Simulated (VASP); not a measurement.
# AlN (Imm2) in VASP: a series of runs

Runs on AlN. Level: PBE. Tasks: single point.

Program: VASP 6.6.1. These are calculated values, not measurements. Logs are shortened: lines on timing, memory, paths and dates and some standing lists are left out, and cuts for length are marked.

### Step 1. The cell of the first run

It takes space group Imm2 (No. 44, orthorhombic). Conventional cell: a = 3.097 Å, b = 3.122 Å, c = 4.380 Å, α = 90.00°, β = 90.00°, γ = 90.00°. Al (site symmetry mm2) has 4 N at 1.90 Å within 2.5 Å. Within 2.5 Å of N (site symmetry mm2) lie 4 Al at 1.90 Å.

### Step 2. Single point, PBE

The input, INCAR:

```
SYSTEM = AlN
ALGO     = Normal         ! electronic algorithm
EDIFF    = 1E-6           ! SCF threshold, eV
ENCUT    = 600            ! plane-wave cutoff, eV
GGA      = PE             ! functional
GGA_COMPAT= .False.      
ISIF     = 2              ! what is computed and relaxed
ISMEAR   = 0              ! smearing method
LASPH    = .True.         ! aspherical terms in the spheres
LCHARG   = .True.         ! write CHGCAR
LELF     = .True.         ! ELF
LREAL    = .False.        ! projectors in reciprocal space
LVHAR    = .True.       
LWAVE    = .False.        ! write WAVECAR
NBANDS   = 16             ! bands
NELM     = 120            ! most SCF steps
PREC     = Accurate       ! precision mode
SIGMA    = 0.02           ! smearing width, eV
```

The input, KPOINTS:

```
k-points
0
Gamma
  8 6 8
  0 0 0
```

The input, POSCAR:

```
AlN
1.0
    3.0969462039      0.0000000000      0.0000000000
    0.0000000000      4.3797433234      0.0000000000
    0.0000000000      0.0000000000      3.1218229333
Al N
2 2
Direct
    0.0000000000      0.0005511145      0.0000000000
    0.5000000000      0.5005511145      0.5000000000
    0.0000000000      0.2494488855      0.5000000000
    0.5000000000      0.7494488855      0.0000000000
```

Potentials or basis: VASP PAW PBE potentials, release 64 (Al, N).

Launch:

```console
$ cat potpaw_PBE.64/Al/POTCAR potpaw_PBE.64/N/POTCAR > POTCAR
$ mpirun -np 1 vasp_std > vasp.out
```

OUTCAR:

```text
SYSTEM = AlN
   EDIFF = 1E-6
   ENCUT = 600
   GGA = PE
   ISIF = 2
   ISMEAR = 0
   LASPH = .True.
   LREAL = .False.
   NELM = 120
   PREC = Accurate

 ion  position               nearest neighbor table
   1  0.000  0.001  0.000-   4 1.90   4 1.90   3 1.90   3 1.90   2 3.10   2 3.10   2 3.10   2 3.10
                             2 3.10   2 3.10   2 3.10   2 3.10
   2  0.500  0.501  0.500-   3 1.90   3 1.90   4 1.90   4 1.90   1 3.10   1 3.10   1 3.10   1 3.10
                             1 3.10   1 3.10   1 3.10   1 3.10
   3  0.000  0.249  0.500-   2 1.90   2 1.90   1 1.90   1 1.90
   4  0.500  0.749  0.000-   1 1.90   1 1.90   2 1.90   2 1.90

  LATTYP: Found a simple orthorhombic cell.
 ALAT       =     3.0969462039
 B/A-ratio  =     1.0080326644
 C/A-ratio  =     1.4142135623

  Lattice vectors:

 A1 = (  -3.0969462039,   0.0000000000,   0.0000000000)
 A2 = (   0.0000000000,   0.0000000000,   3.1218229333)
 A3 = (   0.0000000000,   4.3797433234,   0.0000000000)

Analysis of symmetry for initial positions (statically):
=====================================================================
 Subroutine PRICEL returns following result:

  LATTYP: Found a body centered orthorhombic cell.
 ALAT       =     3.0969462039
 B/A-ratio  =     1.0080326644
 C/A-ratio  =     1.4142135623

  Lattice vectors:

 A1 = (   1.5484731019,   2.1898716617,   1.5609114667)
 A2 = (  -1.5484731019,   2.1898716617,  -1.5609114667)
 A3 = (  -1.5484731019,  -2.1898716617,   1.5609114666)

   2 primitive cells build up your supercell.

 Routine SETGRP: Setting up the symmetry group for a
 simple orthorhombic supercell.

 Subroutine GETGRP returns: Found  4 space group operations
 (whereof  4 operations were pure point group operations)
 out of a pool of  8 trial point group operations.

The static configuration has the point symmetry C_2v.

Analysis of symmetry for dynamics (positions and initial velocities):
=====================================================================
 Subroutine PRICEL returns following result:

  LATTYP: Found a body centered orthorhombic cell.
 ALAT       =     3.0969462039
 B/A-ratio  =     1.0080326644
 C/A-ratio  =     1.4142135623

  Lattice vectors:

 A1 = (   1.5484731019,   2.1898716617,   1.5609114667)
 A2 = (  -1.5484731019,   2.1898716617,  -1.5609114667)
 A3 = (  -1.5484731019,  -2.1898716617,   1.5609114666)

   2 primitive cells build up your supercell.

 Routine SETGRP: Setting up the symmetry group for a
 simple orthorhombic supercell.

 Subroutine GETGRP returns: Found  4 space group operations
 (whereof  4 operations were pure point group operations)
 out of a pool of  8 trial point group operations.

The dynamic configuration has the point symmetry C_2v.

 Subroutine INISYM returns: Found  4 space group operations
 (whereof  4 operations are pure point group operations),
 and found     2 'primitive' translations

----------------------------------------------------------------------------------------

                                     Primitive cell

  volume of cell :      21.1719

  direct lattice vectors                    reciprocal lattice vectors
     1.548473102  2.189871662  1.560911467    -0.000000000  0.228323883  0.320325663
    -1.548473102  2.189871662 -1.560911467    -0.322898731  0.228323883  0.000000000
    -1.548473102 -2.189871662  1.560911467    -0.322898731  0.000000000  0.320325663

  length of vectors
     3.103184082  3.103184082  3.103184082     0.393370469  0.395468565  0.454831970

  position of ions in fractional coordinates (direct lattice)
     0.000551114  0.000551114  0.000000000
     0.749448886  0.249448886  0.500000000

  ion indices of the primitive-cell ions
   primitive index   ion index
                 1           1
                 2           3

----------------------------------------------------------------------------------------

 KPOINTS: k-points

Automatic generation of k-mesh.
 Grid dimensions read from file:
 generate k-points for:    8    6    8

 Generating k-lattice:

  Cartesian coordinates                     Fractional coordinates (reciprocal lattice)
     0.040362341  0.000000000  0.000000000     0.125000000  0.000000000  0.000000000
     0.000000000  0.038053980  0.000000000     0.000000000  0.166666667  0.000000000
     0.000000000  0.000000000  0.040040708     0.000000000  0.000000000  0.125000000

  Length of vectors
     0.040362341  0.038053980  0.040040708

  Shift w.r.t. Gamma in fractional coordinates (k-lattice)
     0.000000000  0.000000000  0.000000000

 Subroutine IBZKPT returns following result:
 ===========================================

 Found    100 irreducible k-points:

 Following reciprocal coordinates:
            Coordinates               Weight
  0.000000  0.000000  0.000000      1.000000
  0.125000  0.000000  0.000000      2.000000
  0.250000  0.000000  0.000000      2.000000
  0.375000  0.000000  0.000000      2.000000
  0.500000  0.000000  0.000000      1.000000
  0.000000  0.166667  0.000000      2.000000
[... 16 lines left out ...]
  0.250000  0.000000  0.125000      4.000000
  0.375000  0.000000  0.125000      4.000000
 [... further k-points ...]
   k-points           NKPTS =    100   k-points in BZ     NKDIM =    100   number of bands    NBANDS=     16
   number of dos      NEDOS =    301   number of ions     NIONS =      4
   total plane-waves  NPLWV =  28224
   dimension x,y,z NGX =    28 NGY =   36 NGZ =   28
   dimension x,y,z NGXF=    56 NGYF=   72 NGZF=   56
   ions per type =               2   2
   NGX,Y,Z   is equivalent  to a cutoff of  15.03, 13.66, 14.91 a.u.
   NGXF,Y,Z  is equivalent  to a cutoff of  30.06, 27.33, 29.82 a.u.
 SYSTEM =  AlN
   PREC   = accura    normal or accurate (medium, high low for compatibility)
   ISTART =      0    job   : 0-new  1-cont  2-samecut
   ICHARG =      2    charge: 1-file 2-atom 10-const
   ISPIN  =      1    spin polarized calculation?
   LNONCOLLINEAR =      F non collinear calculations
   LSORBIT =      F    spin-orbit coupling
   LASPH  =      T    aspherical Exc in radial PAW
   ENCUT  =  600.0 eV  44.10 Ry    6.64 a.u.   6.19  8.75  6.24*2*pi/ulx,y,z
   NELM   =    120;   NELMIN=  2; NELMDL= -5     # of ELM steps
   EDIFF  = 0.1E-05   stopping-criterion for ELM
   LREAL  =      F    real-space projection
   EDIFFG = 0.1E-04   stopping-criterion for IOM
   NSW    =      0    number of steps for IOM
   IBRION =     -1    ionic relax: 0-MD 1-quasi-New 2-CG
   NFREE  =      0    steps in history (QN), initial steepest desc. (CG)
   ISIF   =      2    stress and relaxation
   ISYM   =      2    0-nonsym 1-usesym 2-fastsym
   POTIM  = 0.5000    time-step for ionic-motion
   TEBEG  =    0.0;   TEEND  =   0.0 temperature during run
   PSTRESS=    0.0 pullay stress
   NELECT =      16.0000    total number of electrons
   NUPDOWN=      -1.0000    fix difference up-down
   EMIN   =  10.00;   EMAX   =-10.00  energy-range for DOS
   EFERMI =   0.00;   METHOD = LEGACY
   ISMEAR =     0;   SIGMA  =   0.02  broadening in eV -4-tet -1-fermi 0-gaus
   EFERMI_NEDOS =   21; number of points for ismear=-14 and -15
   IALGO  =     38    algorithm
   IMIX   =      4    mixing-type and parameters
     AMIX     =   0.40;   BMIX     =  1.00
     AMIX_MAG =   1.60;   BMIX_MAG =  1.00
  volume/ion in A,a.u.               =      10.59        71.44
  Fermi-wavevector in a.u.,A,eV,Ry     =   1.183545  2.236575 19.058739  1.400778
  Thomas-Fermi vector in A             =   2.319777
   LORBIT       =      0    0 simple, 1 ext, 2 COOP (PROOUT), +10 PAW based schemes
   GGA     = PE    functional components
   LHFCALC =     F    Hartree Fock is set to
   AEXX    =    0.0000 exact exchange contribution
   IVDW    =     0    specifies the selected vdW correction
   LEPSILON=     F    determine dielectric tensor
   LRPA    =     F    only Hartree local field effects (RPA)
 non-spin polarized calculation
 Gauss-broadening in eV      SIGMA  =   0.02
  energy-cutoff  :      600.00
  volume of cell :       42.34
 maximum number of plane-waves:      1433
 NGX is ok and might be reduce to    28

 number of electron      15.9999998 magnetization

 Free energy of the ion-electron system (eV)
  ---------------------------------------------------
  ext. energy  EPLUGINS =         0.00000000
  ---------------------------------------------------
  free energy    TOTEN  =       -29.69483436 eV

  energy without entropy =      -29.69483436  energy(sigma->0) =      -29.69483436

 E-fermi :   6.0218     XC(G=0): -10.8639

 val. band max:        5.8470518049   @ k =   0.0000   0.0000   0.0000
 cond. band min:       9.1154062815   @ k =   0.0000   0.0000   0.0000
 fundamental gap:      3.2683544765
 Fermi energy:         6.0218080120

 k-point     1 :       0.0000    0.0000    0.0000
  band No.  band energies     occupation
      1      -9.0698      2.00000
      2      -6.4375      2.00000
      3       0.9907      2.00000
      4       3.9845      2.00000
      5       4.0977      2.00000
      6       5.7806      2.00000
[... 8 lines left out ...]
     15      19.6070      0.00000
     16      21.3014      0.00000

 k-point     2 :       0.1250    0.0000    0.0000
  band No.  band energies     occupation
      1      -8.9190      2.00000
      2      -6.4255      2.00000
      3       1.1599      2.00000
      4       3.4122      2.00000
      5       4.0916      2.00000
      6       5.0627      2.00000
[... 8 lines left out ...]
     15      19.3542      0.00000
     16      20.8290      0.00000

 k-point     3 :       0.2500    0.0000    0.0000
  band No.  band energies     occupation
      1      -8.4897      2.00000
      2      -6.4521      2.00000
      3       1.6288      2.00000
      4       2.2568      2.00000
      5       3.6199      2.00000
      6       4.3911      2.00000
[... 8 lines left out ...]
     15      18.7382      0.00000
     16      19.7688      0.00000

 k-point     4 :       0.3750    0.0000    0.0000
  band No.  band energies     occupation
      1      -7.8596      2.00000
      2      -6.6733      2.00000
      3       1.4460      2.00000
      4       2.3169      2.00000
      5       2.4659      2.00000
      6       4.3583      2.00000
[... 8 lines left out ...]
     15      18.1655      0.00000
     16      18.7211      0.00000

 k-point     5 :       0.5000    0.0000    0.0000
  band No.  band energies     occupation
      1      -7.1828      2.00000
      2      -7.1828      2.00000
      3       1.5116      2.00000
      4       1.5116      2.00000
      5       3.3977      2.00000
      6       3.3977      2.00000
[... 8 lines left out ...]
     15      18.1162      0.00000
     16      18.1162      0.00000

 k-point     6 :       0.0000    0.1667    0.0000
  band No.  band energies     occupation
      1      -8.9357      2.00000
      2      -6.6822      2.00000
      3       1.2612      2.00000
      4       4.0843      2.00000
      5       4.1954      2.00000
      6       5.2402      2.00000
[... 8 lines left out ...]
     15      19.1205      0.00000
     16      21.0390      0.00000
[... 267 lines left out ...]
 k-point    21 :       0.0000    0.0000    0.1250
  band No.  band energies     occupation
      1      -8.9220      2.00000
      2      -6.4301      2.00000
      3       1.1570      2.00000
      4       3.3200      2.00000
      5       4.2008      2.00000
      6       5.0070      2.00000
[... 8 lines left out ...]
     15      19.3557      0.00000
     16      20.9046      0.00000

 k-point    22 :       0.1250    0.0000    0.1250
  band No.  band energies     occupation
      1      -8.7738      2.00000
      2      -6.4134      2.00000
      3       1.3225      2.00000
      4       3.4137      2.00000
      5       3.5616      2.00000
      6       4.6798      2.00000
[... 8 lines left out ...]
     15      19.0843      0.00000
     16      19.5263      0.00000

 k-point    23 :       0.2500    0.0000    0.1250
  band No.  band energies     occupation
      1      -8.3529      2.00000
      2      -6.4237      2.00000
      3       1.7750      2.00000
      4       2.3663      2.00000
      5       3.5034      2.00000
      6       3.8122      2.00000
[... 8 lines left out ...]
     15      18.5970      0.00000
     16      18.9805      0.00000

 k-point    24 :       0.3750    0.0000    0.1250
  band No.  band energies     occupation
      1      -7.7393      2.00000
      2      -6.6151      2.00000
      3       1.5210      2.00000
      4       2.2914      2.00000
      5       2.5958      2.00000
      6       4.3176      2.00000
[... 8 lines left out ...]
     15      18.8175      0.00000
     16      18.8935      0.00000

 [... further k-points ...]

------------------------ aborting loop because EDIFF is reached ----------------------------------------

  FORCE on cell =-STRESS in cart. coord.  units (eV):
  Direction    XX          YY          ZZ          XY          YZ          ZX
  --------------------------------------------------------------------------------------
  -------------------------------------------------------------------------------------
  Total        0.6491309      0.4031228     -0.1122307      0.0000000      0.0000000      0.0000000
  in kB       24.5613516     15.2530715     -4.2465060      0.0000000      0.0000000      0.0000000
  external PRESSURE =      11.8559724 kB  Pullay stress =       0.0000000 kB

 VOLUME and BASIS-vectors are now :
 -----------------------------------------------------------------------------
  energy-cutoff  :      600.00
  volume of cell :       42.34
      direct lattice vectors                 reciprocal lattice vectors
     3.096946204  0.000000000  0.000000000     0.322898731  0.000000000  0.000000000
     0.000000000  4.379743323  0.000000000     0.000000000  0.228323883  0.000000000
     0.000000000  0.000000000  3.121822933     0.000000000  0.000000000  0.320325663

 POSITION                                       TOTAL-FORCE (eV/Angst)
 -----------------------------------------------------------------------------------
      0.00000      0.00241      0.00000         0.000000      0.000180      0.000000
      1.54847      2.19229      1.56091         0.000000      0.000180      0.000000
      0.00000      1.09252      1.56091        -0.000000     -0.000180      0.000000
      1.54847      3.28239      0.00000        -0.000000     -0.000180      0.000000
 -----------------------------------------------------------------------------------
    total drift:                                0.000000     -0.000095      0.000000

  FREE ENERGIE OF THE ION-ELECTRON SYSTEM (eV)
  ---------------------------------------------------
  free  energy   TOTEN  =       -29.6948343611 eV

  energy  without entropy=      -29.6948343611  energy(sigma->0) =      -29.69483436
```

Wall time 50 s (1 thread of Intel Xeon 8481C, shared host); peak memory 0.21 GiB.

What came out:

- Free energy: -29.6948 eV
- Pressure: 1.2 GPa
- Band gap on the k mesh: 3.27 eV

A k mesh can miss the band edges.

### Step 3. Single point, PBE

This run uses another cell than the first one, of 10.63 Å³/atom.

The input, INCAR:

```
PREC = Accurate ; ENCUT = 600
EDIFF = 1E-6 ; ISMEAR = 0
SIGMA = 0.1 ; LREAL = False
LASPH = True ; NELM = 120
ALGO = Normal ; ISIF = 2
LWAVE = False ; LCHARG = False
GGA = PE ; NBANDS = 16
GGA_COMPAT = False
```

The input, KPOINTS:

```
Automatic mesh
0
Gamma
  6 4 6
```

The input, POSCAR:

```
AlN
1.0
    3.0969462039      0.0000000000      0.0000000000
    0.0000000000      4.3797433234      0.0000000000
    0.0000000000      0.0000000000      3.1335131143
Al N
2 2
Direct
    0.0000000000      0.0000000000      0.0000000000
    0.5000000000      0.5000000000      0.5000000000
    0.0000000000      0.2500000000      0.5000000000
    0.5000000000      0.7500000000      0.0000000000
```

Potentials or basis: VASP PAW PBE potentials, release 64 (Al, N).

Launch:

```console
$ cat potpaw_PBE.64/Al/POTCAR potpaw_PBE.64/N/POTCAR > POTCAR
$ mpirun -np 1 vasp_std > vasp.out
```

Wall time 42 s (1 thread of Intel Xeon 8481C, shared host); peak memory 0.18 GiB.

It converged, with:

| Property | Result |
| --- | --- |
| Free energy | -29.6920 eV |
| Pressure | 0.5 GPa |
| Largest force | 0.097 eV/Å |
| Band gap on the k mesh | 3.27 eV |

Forces in eV/Å, atoms in the order of the input:
```
Al   0.000  0.097  0.000
Al   0.000  0.097  0.000
N    0.000 -0.097  0.000
N    0.000 -0.097  0.000
```

Stress tensor (GPa, compression positive):
```
 2.77  0.00  0.00
 0.00  0.94  0.00
 0.00  0.00 -2.30
```

Levels at points of the mesh, in eV from the valence-band top:
| k point | band 5 | band 6 | band 7 | band 8 | band 9 | band 10 | band 11 | band 12 |
| --- | --- | --- | --- | --- | --- | --- | --- | --- |
| (0.00, 0.00, 0.00) | -1.74 | -0.06 | -0.01 | 0.00 | 3.27 | 4.00 | 8.42 | 12.19 |
| (0.50, 0.00, 0.00) | -2.42 | -2.42 | -0.60 | -0.60 | 7.66 | 7.66 | 8.92 | 8.92 |
| (0.00, 0.50, 0.00) | -1.06 | -1.06 | -0.95 | -0.95 | 5.86 | 5.86 | 10.03 | 10.03 |
| (0.50, 0.50, 0.00) | -0.55 | -0.55 | -0.49 | -0.49 | 7.12 | 7.12 | 9.71 | 9.71 |
| (0.00, 0.00, 0.50) | -2.46 | -2.46 | -0.54 | -0.54 | 7.71 | 7.71 | 9.10 | 9.10 |
| (0.50, 0.00, 0.50) | -1.76 | -1.76 | -1.76 | -1.76 | 3.29 | 3.29 | 8.50 | 8.50 |
| (0.00, 0.50, 0.50) | -0.49 | -0.49 | -0.46 | -0.46 | 7.23 | 7.23 | 9.70 | 9.70 |
| (0.50, 0.50, 0.50) | -3.39 | -3.39 | -2.68 | -2.68 | 6.02 | 6.02 | 11.30 | 11.30 |

Caveat: the stress differs along the axes, from -2 to 3 GPa.
